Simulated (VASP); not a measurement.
Crystal: TiB.

```
Ti B
1.0
     2.53377    0.00000    0.00000
    -1.26688    2.19431    0.00000
     0.00000    0.00000    3.33259
Ti B
1 1
Direct
  0.00000 0.00000 0.50000
  0.00000 0.00000 0.00000
```

The cell was generated, and may not be a known phase.

* Program: VASP 6.6.1
* Task: relaxation of cell and atoms
* Functional: PBE
* Potentials or basis: VASP PAW PBE potentials, release 64 (Ti_sv, B)
* Cutoff: 500 eV
* k mesh: 6 × 6 × 6
* Occupations: gaussian, width 0.1 eV
* Spin: no spin polarisation

At the start: pressure 104.6 GPa; volume 9.26 Å³/atom.

Task: Where does the relaxation end?

Result: Over 7 steps the energy falls by 2302.9 meV/atom and the volume is 13.73 Å³/atom (+48.2 %); space group P6/mmm (No. 191, to 0.1 Å) before and after.

The path:
```
step  energy change (eV)  largest force (eV/Å)  pressure (GPa)  volume (Å³)
   1              0.0000                0.0000          104.60        18.53
   2             -3.0851                0.0000          -21.29        37.04
   3             -4.5805                0.0000           -3.13        27.92
   4             -4.5998                0.0000           -0.69        27.36
   5             -4.6031                0.0000            1.07        27.01
   6             -4.6056                0.0000            0.31        27.32
   7             -4.6058                0.0000           -0.03        27.47
```

Final structure:
```
Ti B
1.0
     2.65626    0.00000    0.00000
    -1.32813    2.30038    0.00000
     0.00000    0.00000    4.49531
Ti B
1 1
Cartesian
  0.0000 0.0000 2.2477
  0.0000 0.0000 0.0000
```

Caveat: the k points lie up to 0.46 Å⁻¹ apart in the final cell, too coarse for converged energies and pressures of a metal; the volume moved by over 15 % at a fixed basis, so the end points are rough; an odd number of electrons without spin polarisation forces a metal; a magnetic or distorted state may lie lower.

Timing: the PBE cell relaxation behind this (2 atoms in its input) took 57 s (wall time) on one MPI rank of Intel Xeon 8481C. The command was `mpirun -np 1 vasp_std > vasp.out`. The host was shared with other jobs, which can slow a run.
